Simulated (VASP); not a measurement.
Crystal: Si.

```xyz
2
Lattice="0.0000 2.8263 2.9124 2.8263 0.0000 2.9124 2.8263 2.8263 0.0000" Properties=species:S:1:pos:R:3 pbc="T T T"
Si    0.0000    0.0000    0.0000
Si    1.4132    1.4132    1.4562
```

```yaml
Program: VASP 6.6.1
Task: relaxation of cell and atoms
Functional: PBE
Potentials_or_basis: VASP PAW PBE potentials, release 64 (Si)
Cutoff: 500 eV
k_mesh: 6 × 6 × 6
Occupations: gaussian, width 0.01 eV
Spin: no spin polarisation
```

At the start: pressure -8.7 GPa; volume 23.26 Å³/atom.

Question: Where does the relaxation end?

Answer: Over 5 steps the energy falls by 89.4 meV/atom and the volume is 20.46 Å³/atom (-12.0 %); space group I4_1/amd (No. 141, to 0.1 Å) before, Fd-3m (No. 227, to 0.1 Å).

Step by step:
| step | energy change (eV) | largest force (eV/Å) | pressure (GPa) | volume (Å³) |
| --- | --- | --- | --- | --- |
| 1 | 0.0000 | 0.0000 | -8.65 | 46.53 |
| 2 | -0.1365 | 0.0000 | 5.99 | 38.57 |
| 3 | -0.1768 | 0.0000 | 0.12 | 40.86 |
| 4 | -0.1784 | 0.0000 | 0.03 | 40.90 |
| 5 | -0.1787 | 0.0000 | -0.03 | 40.93 |

Final structure:
```
CELL_PARAMETERS angstrom
0.00000 2.73503 2.73558
2.73503 0.00000 2.73558
2.73503 2.73503 0.00000
ATOMIC_POSITIONS crystal
Si 0.00000 0.00000 0.00000
Si 0.25000 0.25000 0.25000
```

Time and hardware: the PBE cell relaxation behind this (2 atoms in its input) took 46 s of wall time on one MPI rank of Intel Xeon 8481C. The command was `mpirun -np 1 vasp_std > vasp.out`. The host was shared with other jobs.
